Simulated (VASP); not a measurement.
Here is a VASP 6.6.1 calculation.

File POSCAR:

```
NaAt
1.0
    0.0000000000      3.3507574349      3.3507574349
    3.3507574349      0.0000000000      3.3507574349
    3.3507574349      3.3507574349      0.0000000000
Na At
1 1
Direct
    0.5000000000      0.5000000000      0.5000000000
    0.0000000000      0.0000000000      0.0000000000
```

The input INCAR.step1:

```
SYSTEM = NaAt
  PREC = Accurate
  ENCUT = 520
  ISMEAR = 0
  SIGMA = 0.05
  LREAL = .FALSE.
  LASPH = .TRUE.
  NELM = 80
  NBANDS = 14
  GGA = PE
  ALGO = Normal
  EDIFF = 1E-4
  LWAVE = .TRUE.
  LCHARG = .FALSE.
```

The input INCAR.step2:

```
SYSTEM = NaAt
  PREC = Accurate
  ENCUT = 520
  EDIFF = 1E-6
  ISMEAR = 0
  SIGMA = 0.05
  LREAL = .FALSE.
  LASPH = .TRUE.
  NELM = 80
  ALGO = Normal
  ISIF = 2
  LWAVE = .FALSE.
  LCHARG = .FALSE.
  METAGGA = R2SCAN
  LMIXTAU = .TRUE.
  NBANDS = 14
  ISTART = 1
```

Contents of KPOINTS:

```
Automatic mesh
0
G
  6 6 6
  0 0 0
```

Potentials or basis: VASP PAW PBE potentials, release 64 (Na_pv, At).

The run is started by

```bash
$ cat potpaw_PBE.64/Na_pv/POTCAR potpaw_PBE.64/At/POTCAR > POTCAR
$ cp INCAR.step1 INCAR
$ mpirun -np 1 vasp_std > vasp.out
$ cp INCAR.step2 INCAR
$ mpirun -np 1 vasp_std > vasp.out
```

(1) Predict the band gap on the k mesh.

(2) Predict the pressure.

Answers

(1) 3.16 eV.

(2) -0.3 GPa.

Caveat: the PAW data sets were made with another functional, which shifts forces and pressure a little; spin-orbit coupling is left out, which moves the levels of the heavy elements.

Timing: the r2SCAN single point behind this (2 atoms in its input) took 36 s on one MPI rank of Intel Xeon 6975P-C (Granite Rapids). The host was shared with other jobs, which can slow a run.
